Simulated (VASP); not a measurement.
Here is a VASP 6.6.1 calculation.

File INCAR:

```
SYSTEM = BP
PREC = Accurate
ENCUT = 420
EDIFF = 1E-6
ISMEAR = 0
SIGMA = 0.05
LREAL = .FALSE.
LASPH = .TRUE.
NELM = 120
ALGO = Normal
ISIF = 2
LWAVE = .FALSE.
LCHARG = .TRUE.
LDIPOL = .TRUE.
IDIPOL = 3
DIPOL = 0.5 0.5 0.377
GGA = PE
IVDW = 12
LELF = .TRUE.
LVHAR = .TRUE.
LVACPOTAV = .TRUE.
NBANDS = 16
GGA_COMPAT = .FALSE.
NELMDL = -8
```

File KPOINTS:

```
regular mesh
0
G
  9 9 1
  0 0 0
```

The input POSCAR:

```
BP
1.0
    3.2059829824      0.0000000000      0.0000000000
   -1.6029914912      2.7764627069      0.0000000000
    0.0000000000      0.0000000000     17.5000000000
B P
2 2
Direct
    0.3333333333      0.6666666667      0.2571428571
    0.3333333333      0.6666666667      0.4960000000
    0.6666666667      0.3333333333      0.2571428571
    0.6666666667      0.3333333333      0.4960000000
```

Potentials or basis: VASP PAW PBE potentials, release 64 (B, P).

Command:

```bash
$ cat potpaw_PBE.64/B/POTCAR potpaw_PBE.64/P/POTCAR > POTCAR
$ mpirun -np 1 vasp_std > vasp.out
```

(1) What does it give for the dispersion energy per atom?

(2) Predict the largest force.

(3) What does it give for the band gap on the k mesh?

## Answers

(1) -0.161 eV.

(2) 0.025 eV/Å.

(3) 0.41 eV.

Caveat: semilocal functionals underestimate gaps, and a narrow one can read as zero.

Time and hardware: a run of the PBE+D3(BJ) single point behind this (4 atoms in its input) took 26 s (wall time) on one MPI rank of Intel Xeon 8481C. The host was shared with other jobs, which can slow a run.
